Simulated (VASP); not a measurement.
# CO2 (Pa-3) in VASP: notebook, part 2 of 3

VASP 6.6.1.

**4. Relaxation of cell and atoms, PBEsol, target pressure 3.45 GPa, at which the enthalpy is minimised**

INCAR reads:

```
SYSTEM = CO2
PREC     = Accurate       ! precision mode
ENCUT    = 600            ! plane-wave cutoff, eV
EDIFF    = 1E-6           ! SCF threshold, eV
ISMEAR   = 0              ! smearing method
SIGMA    = 0.1            ! smearing width, eV
LREAL    = .FALSE.        ! projectors in reciprocal space
LASPH    = .TRUE.         ! aspherical terms in the spheres
NELM     = 100            ! most SCF steps
ALGO     = Normal         ! electronic algorithm
ISIF     = 3              ! what is computed and relaxed
LWAVE    = .FALSE.        ! write WAVECAR
LCHARG   = .FALSE.        ! write CHGCAR
GGA      = PS             ! functional
IBRION   = 2              ! ionic algorithm
NSW      = 80             ! ionic steps
EDIFFG   = -0.05          ! ionic threshold
PSTRESS  = 34.5
```

KPOINTS reads:

```
Automatic mesh
0
G
  4 4 4
  0 0 0
```

POSCAR reads:

```
CO2
1.0
    5.2353884503      0.0000000000      0.0000000000
    0.0000000000      5.2353884503      0.0000000000
    0.0000000000      0.0000000000      5.2353884503
C O
4 8
Direct
    0.0000000000      0.0000000000      0.0000000000
    0.5000000000      0.0000000000      0.5000000000
    0.5000000000      0.5000000000      0.0000000000
    0.0000000000      0.5000000000      0.5000000000
    0.1284144826      0.1284144826      0.1284144826
    0.3715855174      0.8715855174      0.6284144826
    0.6284144826      0.3715855174      0.8715855174
    0.8715855174      0.6284144826      0.3715855174
    0.8715855174      0.8715855174      0.8715855174
    0.6284144826      0.1284144826      0.3715855174
    0.3715855174      0.6284144826      0.1284144826
    0.1284144826      0.3715855174      0.6284144826
```

Potentials or basis: VASP PAW PBE potentials, release 64 (C, O).

On the command line:

```console
$ cat potpaw_PBE.64/C/POTCAR potpaw_PBE.64/O/POTCAR > POTCAR
$ mpirun -np 1 vasp_std > vasp.out
```

OUTCAR:

```text
SYSTEM = CO2
   PREC = Accurate
   ENCUT = 600
   EDIFF = 1E-6
   ISMEAR = 0
   LREAL = .FALSE.
   LASPH = .TRUE.
   NELM = 100
   ISIF = 3
   GGA = PS
   IBRION = 2
   NSW = 80
   EDIFFG = -0.05
   PSTRESS = 34.5

 ion  position               nearest neighbor table
   1  0.000  0.000  0.000-   5 1.16   9 1.16
   2  0.500  0.000  0.500-   6 1.16  10 1.16
   3  0.500  0.500  0.000-   7 1.16  11 1.16
   4  0.000  0.500  0.500-   8 1.16  12 1.16
   5  0.128  0.128  0.128-   1 1.16
   6  0.372  0.872  0.628-   2 1.16
   7  0.628  0.372  0.872-   3 1.16
   8  0.872  0.628  0.372-   4 1.16
   9  0.872  0.872  0.872-   1 1.16
  10  0.628  0.128  0.372-   2 1.16
  11  0.372  0.628  0.128-   3 1.16
  12  0.128  0.372  0.628-   4 1.16

  LATTYP: Found a simple cubic cell.
 ALAT       =     5.2353884503

  Lattice vectors:

 A1 = (   5.2353884503,   0.0000000000,   0.0000000000)
 A2 = (   0.0000000000,   5.2353884503,   0.0000000000)
 A3 = (   0.0000000000,   0.0000000000,   5.2353884503)

Analysis of symmetry for initial positions (statically):
=====================================================================
 Subroutine PRICEL returns:
 Original cell was already a primitive cell.

 Routine SETGRP: Setting up the symmetry group for a
 simple cubic supercell.

 Subroutine GETGRP returns: Found 24 space group operations
 (whereof  6 operations were pure point group operations)
 out of a pool of 48 trial point group operations.

The static configuration has the point symmetry S_6 .
 The point group associated with its full space group is T_h .

Analysis of symmetry for dynamics (positions and initial velocities):
=====================================================================
 Subroutine PRICEL returns:
 Original cell was already a primitive cell.

 Routine SETGRP: Setting up the symmetry group for a
 simple cubic supercell.

 Subroutine GETGRP returns: Found 24 space group operations
 (whereof  6 operations were pure point group operations)
 out of a pool of 48 trial point group operations.

The dynamic configuration has the point symmetry S_6 .
 The point group associated with its full space group is T_h .

 Subroutine INISYM returns: Found 24 space group operations
 (whereof  6 operations are pure point group operations),
 and found     1 'primitive' translations

----------------------------------------------------------------------------------------

                                     Primitive cell

  volume of cell :     143.4983

  direct lattice vectors                    reciprocal lattice vectors
     5.235388450  0.000000000  0.000000000     0.191007794  0.000000000  0.000000000
     0.000000000  5.235388450  0.000000000     0.000000000  0.191007794  0.000000000
     0.000000000  0.000000000  5.235388450     0.000000000  0.000000000  0.191007794

  length of vectors
     5.235388450  5.235388450  5.235388450     0.191007794  0.191007794  0.191007794

  position of ions in fractional coordinates (direct lattice)
     0.000000000  0.000000000  0.000000000
     0.500000000  0.000000000  0.500000000
     0.500000000  0.500000000  0.000000000
     0.000000000  0.500000000  0.500000000
     0.128414483  0.128414483  0.128414483
     0.371585517  0.871585517  0.628414483
     0.628414483  0.371585517  0.871585517
     0.871585517  0.628414483  0.371585517
     0.871585517  0.871585517  0.871585517
     0.628414483  0.128414483  0.371585517
     0.371585517  0.628414483  0.128414483
     0.128414483  0.371585517  0.628414483
[... 29 lines left out ...]
     0.000000000  0.000000000  0.047751949     0.000000000  0.000000000  0.250000000

  Length of vectors
     0.047751949  0.047751949  0.047751949

  Shift w.r.t. Gamma in fractional coordinates (k-lattice)
     0.000000000  0.000000000  0.000000000

 Subroutine IBZKPT returns following result:
 ===========================================

 Found     11 irreducible k-points:

 Following reciprocal coordinates:
            Coordinates               Weight
  0.000000  0.000000  0.000000      1.000000
  0.250000  0.000000  0.000000      6.000000
  0.500000  0.000000  0.000000      3.000000
  0.250000  0.250000  0.000000     12.000000
  0.500000  0.250000  0.000000      6.000000
 -0.250000  0.500000  0.000000      6.000000
  0.500000  0.500000  0.000000      3.000000
  0.250000  0.250000  0.250000      8.000000
  0.500000  0.250000  0.250000     12.000000
  0.500000  0.500000  0.250000      6.000000
  0.500000  0.500000  0.500000      1.000000
   k-points           NKPTS =     11   k-points in BZ     NKDIM =     11   number of bands    NBANDS=     39
   number of dos      NEDOS =    301   number of ions     NIONS =     12
   total plane-waves  NPLWV =  74088
   dimension x,y,z NGX =    42 NGY =   42 NGZ =   42
   dimension x,y,z NGXF=    84 NGYF=   84 NGZF=   84
   ions per type =               4   8
   NGX,Y,Z   is equivalent  to a cutoff of  13.34, 13.34, 13.34 a.u.
   NGXF,Y,Z  is equivalent  to a cutoff of  26.67, 26.67, 26.67 a.u.
 SYSTEM =  CO2
   PREC   = accura    normal or accurate (medium, high low for compatibility)
   ISTART =      0    job   : 0-new  1-cont  2-samecut
   ICHARG =      2    charge: 1-file 2-atom 10-const
   ISPIN  =      1    spin polarized calculation?
   LNONCOLLINEAR =      F non collinear calculations
   LSORBIT =      F    spin-orbit coupling
   LASPH  =      T    aspherical Exc in radial PAW
   ENCUT  =  600.0 eV  44.10 Ry    6.64 a.u.  10.46 10.46 10.46*2*pi/ulx,y,z
   NELM   =    100;   NELMIN=  2; NELMDL= -5     # of ELM steps
   EDIFF  = 0.1E-05   stopping-criterion for ELM
   LREAL  =      F    real-space projection
   EDIFFG = -.5E-01   stopping-criterion for IOM
   NSW    =     80    number of steps for IOM
   IBRION =      2    ionic relax: 0-MD 1-quasi-New 2-CG
   NFREE  =      1    steps in history (QN), initial steepest desc. (CG)
   ISIF   =      3    stress and relaxation
   ISYM   =      2    0-nonsym 1-usesym 2-fastsym
   POTIM  = 0.5000    time-step for ionic-motion
   TEBEG  =    0.0;   TEEND  =   0.0 temperature during run
   PSTRESS=   34.5 pullay stress
   NELECT =      64.0000    total number of electrons
   NUPDOWN=      -1.0000    fix difference up-down
   EMIN   =  10.00;   EMAX   =-10.00  energy-range for DOS
   EFERMI =   0.00;   METHOD = LEGACY
   ISMEAR =     0;   SIGMA  =   0.10  broadening in eV -4-tet -1-fermi 0-gaus
   EFERMI_NEDOS =   21; number of points for ismear=-14 and -15
   IALGO  =     38    algorithm
   IMIX   =      4    mixing-type and parameters
     AMIX     =   0.40;   BMIX     =  1.00
     AMIX_MAG =   1.60;   BMIX_MAG =  1.00
  volume/ion in A,a.u.               =      11.96        80.70
  Fermi-wavevector in a.u.,A,eV,Ry     =   1.250794  2.363659 21.286131  1.564487
  Thomas-Fermi vector in A             =   2.384772
   LORBIT       =      0    0 simple, 1 ext, 2 COOP (PROOUT), +10 PAW based schemes
   GGA     = PS    functional components
   LHFCALC =     F    Hartree Fock is set to
   AEXX    =    0.0000 exact exchange contribution
   IVDW    =     0    specifies the selected vdW correction
   LEPSILON=     F    determine dielectric tensor
   LRPA    =     F    only Hartree local field effects (RPA)
 conjugate gradient relaxation of ions
 non-spin polarized calculation
 Gauss-broadening in eV      SIGMA  =   0.10
  energy-cutoff  :      600.00
  volume of cell :      143.50
 maximum number of plane-waves:      4828
 NGX is ok and might be reduce to    42

--------------------------------------- Ionic step        1  -------------------------------------------

 number of electron      64.0000001 magnetization

 Free energy of the ion-electron system (eV)
  ---------------------------------------------------
  ext. energy  EPLUGINS =         0.00000000
  ---------------------------------------------------
  free energy    TOTEN  =       -95.01230262 eV

  energy without entropy =      -95.01230262  energy(sigma->0) =      -95.01230262

------------------------ aborting loop because EDIFF is reached ----------------------------------------

  FORCE on cell =-STRESS in cart. coord.  units (eV):
  Direction    XX          YY          ZZ          XY          YZ          ZX
  --------------------------------------------------------------------------------------
  -------------------------------------------------------------------------------------
  Total        4.7523728      4.7523728      4.7523728      0.0000000      0.0000000      0.0000000
  in kB       53.0608679     53.0608679     53.0608679      0.0000000      0.0000000      0.0000000
  external PRESSURE =      18.5608679 kB  Pullay stress =      34.5000000 kB
[... 83 lines left out ...]
--------------------------------------- Ionic step        3  -------------------------------------------

 number of electron      63.9999999 magnetization

 Free energy of the ion-electron system (eV)
  ---------------------------------------------------
  ext. energy  EPLUGINS =         0.00000000
  ---------------------------------------------------
  free energy    TOTEN  =       -95.03806834 eV

  energy without entropy =      -95.03806834  energy(sigma->0) =      -95.03806834

 E-fermi :  -1.8734     XC(G=0):  -9.0913

 val. band max:       -2.3097318437   @ k =   0.0000   0.0000   0.0000
 cond. band min:       4.5529964017   @ k =   0.0000   0.0000   0.0000
 fundamental gap:      6.8627282454
 Fermi energy:        -1.8733595862

 k-point     1 :       0.0000    0.0000    0.0000
  band No.  band energies     occupation
      1     -23.1767      2.00000
      2     -22.7294      2.00000
      3     -22.7294      2.00000
      4     -22.7294      2.00000
      5     -21.8851      2.00000
      6     -21.8851      2.00000
[... 494 lines left out ...]
  energy  without entropy=      -95.0380683440  energy(sigma->0) =      -95.03806834

  enthalpy is  TOTEN    =       -91.9388368169 eV   P V=        3.0992315270

 reached required accuracy - stopping structural energy minimisation
```

It took 70 s on 1 thread of Intel Xeon 6975P-C (Granite Rapids), shared host; peak memory 0.28 GiB.

Results:

| Property | Result |
| --- | --- |
| Free energy | -95.0381 eV |
| Relaxed volume | 11.99 Å³/atom |
| Relaxed cell | a = 5.241 Å, b = 5.241 Å, c = 5.241 Å, α = 90.00°, β = 90.00°, γ = 90.00° |
| Space group after relaxing (to 0.1 Å) | Pa-3 (No. 205) |
| Energy change on relaxing (the run minimises the enthalpy) | -2.1 meV/atom |
| Ionic steps | 3 |
| Pressure after relaxing | 3.0 GPa |
| Largest force after relaxing | 0.011 eV/Å |
| Band gap on the k mesh | 6.86 eV |

Forces in eV/Å, atoms in the order of the input:
```
C    0.000  0.000  0.000
C    0.000  0.000  0.000
C    0.000  0.000  0.000
C    0.000  0.000  0.000
O    0.006  0.006  0.006
O   -0.006 -0.006  0.006
O    0.006 -0.006 -0.006
O   -0.006  0.006 -0.006
O   -0.006 -0.006 -0.006
O    0.006  0.006 -0.006
O   -0.006  0.006  0.006
O    0.006 -0.006  0.006
```

Step by step:
```
step  energy change (eV)  largest force (eV/Å)  pressure (GPa)  volume (Å³)
   1              0.0000                0.6984            5.31       143.50
   2              0.4097                3.2760           -8.55       146.39
   3             -0.0258                0.0109            2.95       143.93
```

Final structure:
```xyz
12
Lattice="5.2406 0.0000 0.0000 0.0000 5.2406 0.0000 0.0000 0.0000 5.2406" Properties=species:S:1:pos:R:3 pbc="T T T"
C     0.0000    0.0000    0.0000
C     2.6203    0.0000    2.6203
C     2.6203    2.6203    0.0000
C     0.0000    2.6203    2.6203
O     0.6760    0.6760    0.6760
O     1.9443    4.5646    3.2963
O     3.2963    1.9443    4.5646
O     4.5646    3.2963    1.9443
O     4.5646    4.5646    4.5646
O     3.2963    0.6760    1.9443
O     1.9443    3.2963    0.6760
O     0.6760    1.9443    3.2963
```

Caveat: the cell is relaxed towards a set pressure, so the run minimises the enthalpy, not the energy; this functional lacks dispersion, which holds the molecules together, so the pressure and a relaxed volume are unreliable; the PAW data sets were made with another functional, which shifts forces and pressure a little. A k mesh can miss the band edges.

[end of part 2 of 3]
